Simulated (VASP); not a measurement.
A run of VASP 6.6.1 is set up as follows.

File INCAR:

```
  PREC = Accurate
  ENCUT = 600
  EDIFF = 1E-8
  ISMEAR = 0
  SIGMA = 0.01
  LREAL = False
  LASPH = True
  NELM = 100
  ALGO = Normal
  ISIF = 3
  LWAVE = False
  LCHARG = False
  IBRION = 6
  NFREE = 2
  POTIM = 0.015
  NSW = 1
```

File KPOINTS:

```
Automatic mesh
0
Gamma
  8 8 4
```

POSCAR

```
ZnO
1.0
    3.1742426808      0.0000000000      0.0000000000
   -1.5871213404      2.7489747994      0.0000000000
    0.0000000000      0.0000000000      5.1314855694
Zn O
2 2
Direct
    0.3333333333      0.6666666667      0.5002774510
    0.6666666667      0.3333333333      0.0002774510
    0.6666666667      0.3333333333      0.3787325490
    0.3333333333      0.6666666667      0.8787325490
```

Potentials or basis: VASP PAW LDA potentials, release 64 (Zn, O).

Command:

```console
$ cat potpaw_LDA.64/Zn/POTCAR potpaw_LDA.64/O/POTCAR > POTCAR
$ mpirun -np 1 vasp_std > vasp.out
```

Q: Predict the Voigt bulk modulus.

A: 175 GPa.

Q: What does it give for the highest phonon frequency at Γ, LO-TO splitting left out?

A: 571 cm⁻¹.

Elastic tensor in Voigt notation (GPa, in the Cartesian axes of the cell as first typed):
```
230 154 140   0   0   0
154 230 140   0   0   0
140 140 248   0   0   0
  0   0   0  35   0   0
  0   0   0   0  35   0
  0   0   0   0   0  38
```

Pressure term: the cell is under a pressure of 3.2 GPa, the mean of the first three numbers on OUTCAR's first "in kB" line. With IBRION = 6, VASP's tables follow a convention in which the nine constants of the upper-left block (C11, C12, …, C33) lack the cell's pressure, while stability, moduli and sound speeds follow from the slopes of stress against strain, which include it. So 3.2 GPa was added to those nine, and the others, such as C44, are unchanged. That makes C11 230 GPa in place of 227, and the Voigt bulk modulus 175 GPa in place of 172.

Caveat: the cell is under stress, which shifts elastic constants.

Time and hardware: the LDA elastic-constant run behind this (4 atoms in its input) needed 30 min of wall time on one MPI rank of Intel Xeon 8259CL. The host was shared with other jobs.
